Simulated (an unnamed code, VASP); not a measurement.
**One calculation of ZnPb2N2, two programs**

```xyz
5
Lattice="-2.1601 2.1601 5.2163 2.1601 -2.1601 5.2163 2.1601 2.1601 -5.2163" Properties=species:S:1:pos:R:3 pbc="T T T"
Zn    0.0000    0.0000    0.0000
Pb    0.0000    0.0000    3.5493
Pb    0.0000    0.0000    6.8833
N     2.1601    0.0000    2.6082
N     0.0000    2.1601    2.6082
```

Alike in both runs: functional PBE; k mesh 6 × 6 × 6; occupations gaussian, width 0.1 eV; no spin polarisation.

The unnamed code relaxed the structure, and its values are those at the end. VASP's run is a single point on that final structure, the one shown.

|  | VASP | unnamed code |
| --- | --- | --- |
| version | VASP 6.6.1 | unnamed code |
| potentials or method | VASP PAW PBE potentials, release 64 (Zn, Pb_d, N) | scalar-relativistic, plane waves, PAW |
| plane-wave cutoff (eV) | 520 | 420 |
| valence electrons in the cell | 50 | 50 |

|  | VASP | unnamed code | unnamed code less VASP |
| --- | --- | --- | --- |
| gap on the k mesh at the Fermi level (eV) | none | none | - |
| pressure (GPa) | 0.1 | 0.0 | -0.05 |
| rms of the force components (eV/Å) | 0.005 | 0.000 | -0.0045 |

A gap of «none» marks a metal or a gap that the smearing closes.

Neither program's run includes spin-orbit coupling.

Run times:

- unnamed code: 32 s of wall time on 1 thread of an Intel Xeon Platinum 8375C (Ice Lake), started by `dft run input.yaml --threads 1 --pin off --max-ram 2560MiB --backend cpu --events-out ev --progress --plain --runs-dir out`.

Each time is that of a single run on a host shared with other jobs, which can slow it. The unnamed code's time covers its whole relaxation, of 5 steps. The unnamed code was a development build. These times show the scale of the cost.
